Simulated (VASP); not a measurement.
Cd3S5: single point with PBE

Crystal: Cd3S5.

```
Cd S
1.0
    -1.83089    1.83089   12.37754
     1.83089   -1.83089   12.37754
     1.83089    1.83089  -12.37754
Cd S
3 5
Cartesian
  0.0000 0.0000 0.0000
  0.0000 0.0000 15.6290
  0.0000 0.0000 9.1261
  0.0000 0.0000 21.9933
  0.0000 0.0000 18.3982
  0.0000 0.0000 2.7617
  0.0000 0.0000 6.3569
  0.0000 0.0000 12.3775
```

* Program: VASP 6.6.1
* Task: single point
* Functional: PBE
* Potentials or basis: VASP PAW PBE potentials, release 64 (Cd, S)
* Cutoff: 520 eV
* k mesh: 5 × 5 × 5
* Occupations: gaussian, width 0.2 eV
* Spin: no spin polarisation

| Quantity | Value |
| --- | --- |
| Pressure | 0.5 GPa |
| Largest force | 0.047 eV/Å |
| Band gap on the k mesh | zero (bands 33 and 34 overlap by 0.33 eV) |

Forces in eV/Å, atoms in the order of the input:
```
Cd   0.000  0.000  0.000
Cd   0.000  0.000  0.032
Cd   0.000  0.000 -0.032
S    0.000  0.000 -0.047
S    0.000  0.000  0.040
S    0.000  0.000  0.047
S    0.000  0.000 -0.040
S    0.000  0.000  0.000
```

Stress tensor (GPa, compression positive):
```
0.66 0.00 0.00
0.00 0.66 0.00
0.00 0.00 0.25
```

Levels at points of the mesh, in eV from the Fermi level:
| k point | band 31 | band 32 | band 33 | band 34 | band 35 | band 36 |
| --- | --- | --- | --- | --- | --- | --- |
| (0.00, 0.00, 0.00) | -1.00 | -0.72 | -0.53 | 1.83 | 2.18 | 2.36 |

It took 44 min on 1 thread of Intel(R) Xeon(R) 6975P-C (Granite Rapids), on a shared host, peak memory 1.5 GiB.

Caveat: semilocal functionals underestimate gaps, and a narrow one can read as zero.
